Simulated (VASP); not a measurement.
Set up this calculation in VASP 6.6.1, as the native input.

- Task: molecular dynamics
- Functional: PBE
- Potentials or basis: VASP PAW PBE potentials, release 64 (P, B)
- Cutoff: 360 eV
- k mesh: 4 × 4 × 3
- Occupations: methfessel-paxton, width 0.15 eV
- Spin: no spin polarisation
- Dipole correction: no
- Further INCAR settings: PREC = Normal; ALGO = Normal; EDIFF = 1e-05; NBANDS = 16; ISYM = 0; MAXMIX = 40; IBRION = 0; POTIM = 1.0; NSW = 40

The structure of BP lies in POSCAR:

```
BP
1.0
   -2.3068690000      0.0158280000      2.3375610000
    2.2905310000      0.0263090000      2.3212230000
    0.0104810000      4.6685660000      0.0421370000
P B
2 2
Direct
    0.0334180000      0.4745750000      0.2363640000
    0.5196000000      0.4667200000      0.4917160000
    0.4958290000      0.0385180000      0.7294090000
    0.0137340000      0.0042100000      0.9786170000
```

These files were run (other wordings do the same):

INCAR

```
PREC     = Normal         # precision mode
ENCUT    = 360            # plane-wave cutoff, eV
EDIFF    = 1E-5           # SCF threshold, eV
ISMEAR   = 1              # smearing method
SIGMA    = 0.15           # smearing width, eV
LREAL    = False          # projectors in reciprocal space
LASPH    = True           # aspherical terms in the spheres
NELM     = 120            # most SCF steps
ALGO     = Normal         # electronic algorithm
ISIF     = 2              # what is computed and relaxed
LWAVE    = False          # write WAVECAR
LCHARG   = False          # write CHGCAR
GGA      = PE             # functional
NBANDS   = 16             # bands
IBRION   = 0              # ionic algorithm
NSW      = 40             # ionic steps
POTIM    = 1.0            # step
TEBEG    = 300.0        
TEEND    = 300.0        
ISYM     = 0            
NELMIN   = 4            
RANDOM_SEED= 340510 0 0   
MDALGO   = 1            
ANDERSEN_PROB= 0.0          
GGA_COMPAT= False        
MAXMIX   = 40
```

KPOINTS

```
regular mesh
0
Gamma
  4 4 3
```

Potentials or basis: VASP PAW PBE potentials, release 64 (P, B).

Command:

```bash
$ cat potpaw_PBE.64/P/POTCAR potpaw_PBE.64/B/POTCAR > POTCAR
$ mpirun -np 1 vasp_std > vasp.out
```

Wall time 3 min on 1 thread of Intel(R) Xeon(R) Processor (Emerald Rapids) (shared host), peak memory 0.14 GiB.
